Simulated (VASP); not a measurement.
# Cr: single point with PBEsol

Cr:

```
Cr
1.0
    -1.42738    1.42738    1.42738
     1.42738   -1.42738    1.42738
     1.42738    1.42738   -1.42738
Cr
1
Direct
  0.00000 0.00000 0.00000
```

```json
{
 "Program": "VASP 6.6.1",
 "Task": "single point",
 "Functional": "PBEsol",
 "Potentials or basis": "VASP PAW PBE potentials, release 64 (Cr_pv)",
 "Cutoff": "500 eV",
 "k mesh": "14 × 14 × 14",
 "Occupations": "fermi-dirac, width 0.1 eV",
 "Spin": "collinear spin, ferromagnetic start",
 "Starting moments": "[3.0] μB"
}
```

| Property | Result |
| --- | --- |
| Pressure | -11.6 GPa |
| Band gap on the k mesh | zero (filled and empty bands overlap) |
| Net moment | 0.00 μB per cell |
| Valence electrons inside the program's atomic spheres | Cr 11.04 |

Levels at points of the mesh, in eV from the Fermi level:
Spin up:
| k point | band 4 | band 5 | band 6 | band 7 | band 8 | band 9 |
| --- | --- | --- | --- | --- | --- | --- |
| (0.00, 0.00, 0.00) | -7.89 | -0.93 | -0.93 | -0.93 | 1.08 | 1.08 |
| (0.50, 0.00, 0.00) | -4.45 | -2.47 | 1.06 | 1.09 | 1.41 | 2.81 |
| (0.50, 0.50, 0.50) | -4.33 | -4.33 | 2.42 | 2.42 | 2.42 | 7.05 |
Spin down:
| k point | band 2 | band 3 | band 4 | band 5 | band 6 | band 7 | band 8 | band 9 | band 10 | band 11 |
| --- | --- | --- | --- | --- | --- | --- | --- | --- | --- | --- |
| (0.00, 0.00, 0.00) | -42.62 | -42.62 | -7.89 | -0.93 | -0.93 | -0.93 | 1.08 | 1.08 | 7.06 | 22.20 |
| (0.50, 0.00, 0.00) | -42.90 | -42.62 | -4.45 | -2.47 | 1.06 | 1.09 | 1.42 | 2.81 | 7.05 | 9.80 |
| (0.50, 0.50, 0.50) | -43.24 | -43.24 | -4.33 | -4.33 | 2.42 | 2.42 | 2.42 | 7.06 | 10.47 | 10.47 |

Run time: 15 s on 1 thread of Intel Xeon 8481C (shared host), peak memory 0.14 GiB.

Caveat: the cell stands under tension; an empty level that is flat over the whole mesh can mark a ghost state of the potentials, or a narrow d or f band; the moments typed at the start vanished in this run; the PAW data sets were made with another functional, which shifts forces and pressure a little.
